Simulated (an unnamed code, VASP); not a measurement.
**Two plane-wave programs on Mn**

Contents of INCAR:

```
PREC = Accurate
ENCUT = 520
EDIFF = 1E-6
ISMEAR = -1
SIGMA = 0.05
LREAL = F
LASPH = T
NELM = 150
ALGO = Normal
ISIF = 2
LWAVE = F
LCHARG = F
ISPIN = 2
MAGMOM = 0.91 -2.882
LORBIT = 11
LMAXMIX = 4
GGA = B5
ALDAX = 1.0
AGGAX = 1.0
AGGAC = 1.0
ALDAC = 0.0
NBANDS = 24
```

File KPOINTS:

```
regular mesh
0
Gamma
  12 12 12
```

The input POSCAR:

```
Mn
1.0
    3.0268115728      0.0000000000      0.0000000000
    0.0000000000      3.0268115728      0.0000000000
    0.0000000000      0.0000000000      3.0268115728
Mn
2
Direct
    0.0000000000      0.0000000000      0.0000000000
    0.5000000000      0.5000000000      0.5000000000
```

Input for the unnamed code:

```yaml
crystal:
  lattice:
    - [3.0268115728, 0.0, 0.0]
    - [0.0, 3.0268115728, 0.0]
    - [0.0, 0.0, 3.0268115728]
  atoms:
    - { symbol: Mn, position: [0.0, 0.0, 0.0], spin: 0.91 }
    - { symbol: Mn, position: [0.5, 0.5, 0.5], spin: -2.882 }
hamiltonian:
  xc: blyp
  pseudopotentials:
    kind: paw
    paw:
      Mn: "pseudopotentials/Mn.paw"
basis:
  ecutwfc: 420
  fft_grid_basis: typed
kpoints:
  mp_grid: { grid: [12, 12, 12], shift: [0, 0, 0] }
magnetization:
  spin_polarized: true
scf:
  occupations: { method: fermi_dirac, width: 0.05 }
  lower_state_search: "off"
output:
  stress: true
```

Alike in both runs: task single point; functional BLYP; k mesh 12 × 12 × 12; occupations fermi-dirac, width 0.05 eV; collinear spin.

|  | VASP | unnamed code |
| --- | --- | --- |
| version | VASP 6.6.1 | unnamed code |
| potentials or method | VASP PAW PBE potentials, release 64 (Mn_pv) | plane waves (420 eV) with PAW, scalar-relativistic |
| plane-wave cutoff (eV) | 520 | 420 |
| valence electrons in the cell | 26 | 30 |

|  | VASP | unnamed code | unnamed code less VASP |
| --- | --- | --- | --- |
| pressure (GPa) | -11.4 | -11.7 | -0.27 |
| net moment per atom (μB) | 1.01 | 1.01 | -0.001 |
| size of the moment on the site where the two differ most (μB) | 3.32 | 3.29 | -0.033 |

VASP's potentials were made for PBE, not for BLYP. Site moments also hang on the region over which each program counts them. The functional is the same, so the differences come from potentials, cutoffs and numerics. VASP's potentials hold 26 valence electrons a cell and the unnamed code's 30, so a difference there can come from the potentials and not from the codes.
